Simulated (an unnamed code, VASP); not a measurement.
**TeP2 in VASP and in the unnamed code**

```
CELL_PARAMETERS angstrom
4.39925 0.00000 0.00000
0.05264 5.09880 0.00000
0.06759 0.02791 8.30611
ATOMIC_POSITIONS crystal
Te 0.27104 0.99995 0.49317
Te 0.23015 0.00096 0.99384
P 0.54531 0.29759 0.16872
P 0.95684 0.30328 0.67099
P 0.54271 0.69630 0.16988
P 0.95395 0.70192 0.67006
```

Change from the starting cell: the structure that the rattled cell fell into.

Alike in both runs: task relaxation of cell and atoms; functional PBE; k mesh 4 × 4 × 2; occupations gaussian, width 0.1 eV; no spin polarisation.

|  | VASP | unnamed code |
| --- | --- | --- |
| version | VASP 6.6.1 | unnamed code |
| potentials or method | VASP PAW PBE potentials, release 64 (Te, P) | scalar-relativistic, plane waves, PAW |
| plane-wave cutoff (eV) | 600 | 420 |
| valence electrons in the cell | 32 | 52 |

```csv
,VASP,unnamed code,unnamed code less VASP
"gap on the k mesh at the Fermi level, each at its own relaxed structure (eV)",0.25,0.41,+0.160
relaxed volume (Å³/atom),32.41,32.97,+0.563
relaxed length of the cell vector where the two differ most in proportion (Å),4.392,4.487,+0.0948
```

VASP's potentials hold 32 valence electrons a cell and the unnamed code's 52, so a difference there can come from the potentials and not from the codes.

Spin-orbit coupling is off throughout.

Run times:

|  | VASP | unnamed code |
| --- | --- | --- |
| wall time | not given | 75 s |
| run on | 1 core | 1 thread |
| processor | AMD EPYC 7R13 (Zen 3) | Arm Neoverse V1 |
| launch command | `mpirun -np 1 vasp_std > vasp.out` | `dft run input.yaml --threads 1 --pin off --max-ram 2048MiB --backend cpu --events-out ev --progress --plain --runs-dir out` |

Each run was timed once on a shared host, so it is rough. The unnamed code's time covers its whole relaxation, of 6 steps. The unnamed code was a development build. These times show the scale of the cost.
